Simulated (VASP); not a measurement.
# MgO (P6_3mc) in VASP: a series of runs, part 2 of 2

VASP 6.6.1. The steps go on from the part before.

**3. Single point, HSE06 (strain +3.0%)**

POSCAR reads:

```
MgO
1.0
    3.3868637449      0.0000000000      0.0000000000
   -1.6934318725      2.9331100423      0.0000000000
    0.0000000000      0.0000000000      5.1853972630
Mg O
2 2
Direct
    0.3333333333      0.6666666667     -0.0086890223
    0.6666666667      0.3333333333      0.4913109777
    0.3333333333      0.6666666667      0.3836890223
    0.6666666667      0.3333333333      0.8836890223
```

INCAR.step1 reads:

```
SYSTEM = MgO
ALGO = Normal
EDIFF = 1E-5
ENCUT = 520
GGA = PE
ISIF = 2
ISMEAR = 0
LASPH = .True.
LCHARG = .False.
LREAL = .False.
LWAVE = .True.
NBANDS = 16
NELM = 80
PREC = Accurate
SIGMA = 0.01
```

INCAR.step2 reads:

```
SYSTEM = MgO
ALGO = Normal
EDIFF = 1E-6
ENCUT = 520
GGA = PE
HFSCREEN = 0.2079
ISIF = 2
ISMEAR = 0
ISTART = 1
LASPH = .True.
LCHARG = .False.
LHFCALC = .True.
LREAL = .False.
LWAVE = .False.
NBANDS = 16
NELM = 80
PREC = Accurate
PRECFOCK = Normal
SIGMA = 0.01
```

KPOINTS reads:

```
k-points
0
Gamma
  6 6 4
  0 0 0
```

Potentials or basis: VASP PAW PBE potentials, release 64 (Mg, O).

Command:

```bash
$ cat potpaw_PBE.64/Mg/POTCAR potpaw_PBE.64/O/POTCAR > POTCAR
$ cp INCAR.step1 INCAR
$ mpirun -np 1 vasp_std > vasp.out
$ cp INCAR.step2 INCAR
$ mpirun -np 1 vasp_std > vasp.out
```

OUTCAR:

```text
SYSTEM = MgO
   EDIFF = 1E-6
   ENCUT = 520
   GGA = PE
   HFSCREEN = 0.2079
   ISIF = 2
   ISMEAR = 0
   ISTART = 1
   LASPH = .True.
   LHFCALC = .True.
   LREAL = .False.
   NELM = 80
   PREC = Accurate
   PRECFOCK = Normal

 ion  position               nearest neighbor table
   1  0.333  0.667  0.991-   4 2.03   4 2.03   4 2.03   3 2.03   2 3.25   2 3.25   2 3.25   2 3.25
                             2 3.25   2 3.25
   2  0.667  0.333  0.491-   3 2.03   3 2.03   3 2.03   4 2.03   1 3.25   1 3.25   1 3.25   1 3.25
                             1 3.25   1 3.25
   3  0.333  0.667  0.384-   2 2.03   2 2.03   2 2.03   1 2.03
   4  0.667  0.333  0.884-   1 2.03   1 2.03   1 2.03   2 2.03

  LATTYP: Found a hexagonal cell.
 ALAT       =     3.3868637449
 C/A-ratio  =     1.5310321447

  Lattice vectors:

 A1 = (   3.3868637449,   0.0000000000,   0.0000000000)
 A2 = (  -1.6934318725,   2.9331100423,   0.0000000000)
 A3 = (   0.0000000000,   0.0000000000,   5.1853972630)

Analysis of symmetry for initial positions (statically):
=====================================================================
 Subroutine PRICEL returns:
[... 185 lines left out ...]
 cond. band min:       4.0510388478   @ k =   0.0000   0.0000   0.0000
 fundamental gap:      4.6238059229
 Fermi energy:        -0.4493845788

 k-point     1 :       0.0000    0.0000    0.0000
  band No.  band energies     occupation
      1     -17.9913      2.00000
      2     -17.3058      2.00000
      3      -3.7418      2.00000
      4      -1.2394      2.00000
      5      -1.2394      2.00000
      6      -0.9037      2.00000
[... 376 lines left out ...]
      3      -3.1018      2.00000
      4      -3.1018      2.00000
      5      -2.5559      2.00000
      6      -2.5559      2.00000
[... 8 lines left out ...]
     15      16.6339      0.00000
     16      16.6339      0.00000

------------------------ aborting loop because EDIFF is reached ----------------------------------------

  FORCE on cell =-STRESS in cart. coord.  units (eV):
  Direction    XX          YY          ZZ          XY          YZ          ZX
  --------------------------------------------------------------------------------------
  -------------------------------------------------------------------------------------
  Total       -3.3075535     -3.3075535     -2.6253572      0.0000000      0.0000000      0.0000000
  in kB     -102.8748819   -102.8748819    -81.6565199      0.0000000      0.0000000      0.0000000
  external PRESSURE =     -95.8020946 kB  Pullay stress =       0.0000000 kB

 VOLUME and BASIS-vectors are now :
 -----------------------------------------------------------------------------
  energy-cutoff  :      520.00
  volume of cell :       51.51
      direct lattice vectors                 reciprocal lattice vectors
     3.386863745  0.000000000  0.000000000     0.295258409  0.170467522  0.000000000
    -1.693431872  2.933110042  0.000000000     0.000000000  0.340935044  0.000000000
     0.000000000  0.000000000  5.185397263     0.000000000  0.000000000  0.192849255

 POSITION                                       TOTAL-FORCE (eV/Angst)
 -----------------------------------------------------------------------------------
     -0.00000      1.95541      5.14034        -0.000000     -0.000000      0.004498
      1.69343      0.97770      2.54764         0.000000      0.000000      0.004498
     -0.00000      1.95541      1.98958         0.000000     -0.000000     -0.004498
      1.69343      0.97770      4.58228        -0.000000     -0.000000     -0.004498
 -----------------------------------------------------------------------------------
    total drift:                                0.000000     -0.000000      0.000511

  FREE ENERGIE OF THE ION-ELECTRON SYSTEM (eV)
  ---------------------------------------------------
  free  energy   TOTEN  =       -27.8918778632 eV

  energy  without entropy=      -27.8918778632  energy(sigma->0) =      -27.89187786
```

OSZICAR.step1:

```text
N       E                     dE             d eps       ncg     rms          rms(c)
DAV:   1     0.604881328594E+02    0.60488E+02   -0.73896E+03   672   0.877E+02
DAV:   2    -0.231622061446E+02   -0.83650E+02   -0.75311E+02   904   0.188E+02
DAV:   3    -0.276811440785E+02   -0.45189E+01   -0.45043E+01   744   0.456E+01
DAV:   4    -0.277006066678E+02   -0.19463E-01   -0.19462E-01   832   0.357E+00
DAV:   5    -0.277007040412E+02   -0.97373E-04   -0.97373E-04   768   0.245E-01    0.116E+01
DAV:   6    -0.235560417231E+02    0.41447E+01   -0.12851E+01   672   0.262E+01    0.417E+00
DAV:   7    -0.234835370416E+02    0.72505E-01   -0.22161E-01   672   0.374E+00    0.223E+00
DAV:   8    -0.234773581579E+02    0.61789E-02   -0.11596E-01   688   0.362E+00    0.538E-01
DAV:   9    -0.234745617793E+02    0.27964E-02   -0.36552E-03   840   0.555E-01    0.173E-01
DAV:  10    -0.234755018453E+02   -0.94007E-03   -0.15218E-03   688   0.247E-01    0.273E-02
DAV:  11    -0.234755289714E+02   -0.27126E-04   -0.20793E-05   808   0.283E-02    0.235E-02
DAV:  12    -0.234755305088E+02   -0.15374E-05   -0.12436E-05   608   0.300E-02
   1 F= -.23475531E+02 E0= -.23475531E+02  d E =-.443157E-75
```

Run time: 23 min. Hardware: 1 thread of Intel Xeon 6975P-C (Granite Rapids), shared host; peak memory 0.29 GiB.

What came out:

- Free energy: -27.8919 eV
- Pressure: -9.6 GPa
- Largest force: 0.004 eV/Å
- Band gap on the k mesh: 4.62 eV

Forces in eV/Å, atoms in the order of the input:
```
Mg   0.000  0.000  0.004
Mg   0.000  0.000  0.004
O    0.000  0.000 -0.004
O    0.000  0.000 -0.004
```

Levels at points of the mesh, in eV from the valence-band top:
```tsv
k point	band 4	band 5	band 6	band 7	band 8	band 9	band 10	band 11	band 12	band 13
(0.00, 0.00, 0.00)	-0.67	-0.67	-0.33	-0.33	0.00	4.62	9.65	11.54	15.49	15.49
(0.50, 0.00, 0.00)	-2.14	-1.68	-1.21	-0.77	-0.46	9.19	9.37	10.45	12.05	14.31
(0.00, 0.00, 0.50)	-1.92	-0.50	-0.50	-0.50	-0.50	7.11	7.11	14.32	14.32	15.93
(0.50, 0.00, 0.50)	-3.02	-0.85	-0.85	-0.68	-0.68	8.72	8.72	12.11	12.11	14.73
```

Caveat: the cell differs from its parent crystal (strain +3.0%); the cell stands under tension; the structure was generated, so it needn't be the stable form of MgO; the PAW data sets were made with another functional, which shifts forces and pressure a little.
